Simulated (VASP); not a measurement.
Wanted: the native input for a VASP 6.6.1 run.

```yaml
Task: single point
Functional: PBEsol
Potentials_or_basis: VASP PAW PBE potentials, release 64 (Ti_sv, Si)
Cutoff: 520 eV
k_mesh: 2 × 2 × 2
Occupations: gaussian, width 0.1 eV
Spin: no spin polarisation
Dipole_correction: no
Further_INCAR_settings: ALGO = Normal; EDIFF = 1e-06; NBANDS = 15
```

The structure of TiSi lies in POSCAR:

```
TiSi
1.0
    1.8095908619     -2.0951344723     -0.0054632412
    1.8308888469      2.1134006668     -0.0030200312
   -0.0088839883      0.0021943956      3.7788288131
Ti Si
1 1
Direct
    0.4914330599      0.5029933751     -0.0152611325
   -0.0332980432     -0.0074852665      0.4997889997
```

These files were run (other wordings do the same):

INCAR

```
PREC = Accurate
ENCUT = 520
EDIFF = 1E-6
ISMEAR = 0
SIGMA = 0.1
LREAL = F
LASPH = T
NELM = 80
ALGO = Normal
ISIF = 2
LWAVE = F
LCHARG = F
GGA = PS
NBANDS = 15
```

KPOINTS

```
regular mesh
0
Gamma
  2 2 2
```

Potentials or basis: VASP PAW PBE potentials, release 64 (Ti_sv, Si).

The run is started by

```bash
$ cat potpaw_PBE.64/Ti_sv/POTCAR potpaw_PBE.64/Si/POTCAR > POTCAR
$ mpirun -np 1 vasp_std > vasp.out
```

It gave:

```yaml
Pressure: -4.8 GPa
Largest_force: 0.789 eV/Å
Band_gap_on_the_k_mesh: zero (bands 8 and 9 overlap by 1.35 eV)
```

Caveat: the k points lie up to 1.15 Å⁻¹ apart, too coarse for converged energies and pressures of a metal; the PAW data sets were made with another functional, which shifts forces and pressure a little.

Run time: 4.5 s on 1 thread of Intel Xeon 8259CL, on a shared host, peak memory 0.14 GiB.
